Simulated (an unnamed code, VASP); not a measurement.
**Two plane-wave programs on RbCu**

```
CELL_PARAMETERS angstrom
2.72620 -5.75616 0.00000
2.72620 5.75616 0.00000
0.00000 0.00000 4.65855
ATOMIC_POSITIONS crystal
Rb 0.84809 0.15191 0.25000
Rb 0.15191 0.84809 0.75000
Cu 0.52406 0.47594 0.25000
Cu 0.47594 0.52406 0.75000
```

Alike in both runs: functional PBE; k mesh 10 × 10 × 10; occupations gaussian, width 0.1 eV; no spin polarisation.

The unnamed code relaxed the structure, and its values are those at the end. VASP's run is a single point on that final structure, the one shown.

|  | VASP | unnamed code |
| --- | --- | --- |
| version | VASP 6.6.1 | unnamed code |
| potentials or method | VASP PAW PBE potentials, release 64 (Rb_sv, Cu) | scalar-relativistic, plane waves, PAW |
| plane-wave cutoff (eV) | 520 | 420 |
| valence electrons in the cell | 40 | 56 |

The unnamed code gave:

```
gap on the k mesh at the Fermi level (eV) : none
pressure (GPa)                            : 0.0
```

Problem. Which values does VASP return?

Solution. gap on the k mesh at the Fermi level (eV): none; pressure (GPa): 0.1.

A gap of «none» marks a metal or a gap that the smearing closes. VASP's potentials hold 40 valence electrons a cell and the unnamed code's 56, so a difference there can come from the potentials and not from the codes.

Cost of the runs:

|  | unnamed code | VASP |
| --- | --- | --- |
| wall time | 120 s | not given |
| run on | 1 thread | 1 core |
| processor | AMD EPYC 9B45 (Zen 5) | Intel Xeon 6975P-C (Granite Rapids) |
| launch command | `dft run input.yaml --threads 1 --pin off --max-ram 2560MiB --backend cpu --events-out ev --progress --plain --runs-dir out` | `mpirun -np 1 vasp_std > vasp.out` |

Each time is that of a single run on a host shared with other jobs, which can slow it. The unnamed code's time covers its whole relaxation, of 8 steps. The unnamed code was a development build. These times show the scale of the cost.
